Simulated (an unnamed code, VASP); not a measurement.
**Two plane-wave programs on GaH**

INCAR

```
SYSTEM = GaH
PREC = Accurate
ENCUT = 500
EDIFF = 1E-7
ISMEAR = 0
SIGMA = 0.15
LREAL = .False.
LASPH = .True.
NELM = 120
ALGO = Normal
ISIF = 3
LWAVE = .False.
LCHARG = .False.
GGA = PE
IBRION = 2
NSW = 36
EDIFFG = -0.08
GGA_COMPAT = .False.
NELMIN = 4
```

The input KPOINTS:

```
Automatic mesh
0
Gamma
  5 5 5
  0 0 0
```

The input POSCAR:

```
GaH
1.0
    2.9243855100      0.0000000000      0.0000000000
   -1.4621927500      2.5325921400      0.0000000000
    0.0000000000      0.0000000000      2.8748818100
Ga H
1 1
Direct
    0.0000000000      0.0000000000      0.5000000000
    0.6666666700      0.3333333300      0.0000000000
```

Input for the unnamed code:

```yaml
crystal:
  lattice:
    - [2.92438551, 0.0, 0.0]
    - [-1.46219275, 2.53259214, 0.0]
    - [0.0, 0.0, 2.87488181]
  atoms:
    - { symbol: Ga, position: [0.0, 0.0, 0.5] }
    - { symbol: H, position: [0.66666667, 0.33333333, 0.0] }
basis:
  ecutwfc: 420
kpoints:
  mp_grid: { grid: [5, 5, 5] }
hamiltonian:
  xc: pbe
scf:
  occupations: { method: gaussian, width: 0.15 }
  lower_state_search: "off"
output:
  forces: true
  stress: true
  eigenvalues: true
relax:
  adjacent_minimum: "off"
  f_tol: 0.08
  max_steps: 16
  cell: { stress_tol: 0.8 }
```

Change from the starting cell: species swapped into the TaN type (P-6m2, No. 187).

Alike in both runs: task relaxation of cell and atoms; functional PBE; k mesh 5 × 5 × 5; occupations gaussian, width 0.15 eV; no spin polarisation.

```csv
,VASP,unnamed code
version,VASP 6.6.1,unnamed code
potentials or method,"VASP PAW PBE potentials, release 64 (Ga_d, H)","scalar-relativistic, plane waves, PAW"
plane-wave cutoff (eV),500,420
valence electrons in the cell,14,14
```

```tsv
	VASP	unnamed code	unnamed code less VASP
gap on the k mesh at the Fermi level, each at its own relaxed structure (eV)	none	none	-
relaxed volume (Å³/atom)	11.73	11.65	-0.083
relaxed length of the cell vector where the two differ most in proportion (Å)	3.135	3.125	-0.0106
```

A gap of «none» marks a metal or a gap that the smearing closes.

The k mesh is coarse, so the values compare programs but aren't converged.

Cost of the runs:

- unnamed code: 3.7 s of wall time on 1 thread of an Arm Neoverse V1, started by `dft run input.yaml --threads 1 --pin off --max-ram 2560MiB --backend cpu --events-out ev --progress --plain --runs-dir out`.

Each time is that of a single run on a host shared with other jobs, which can slow it. The unnamed code's time covers its whole relaxation, of 5 steps. The unnamed code was a development build.
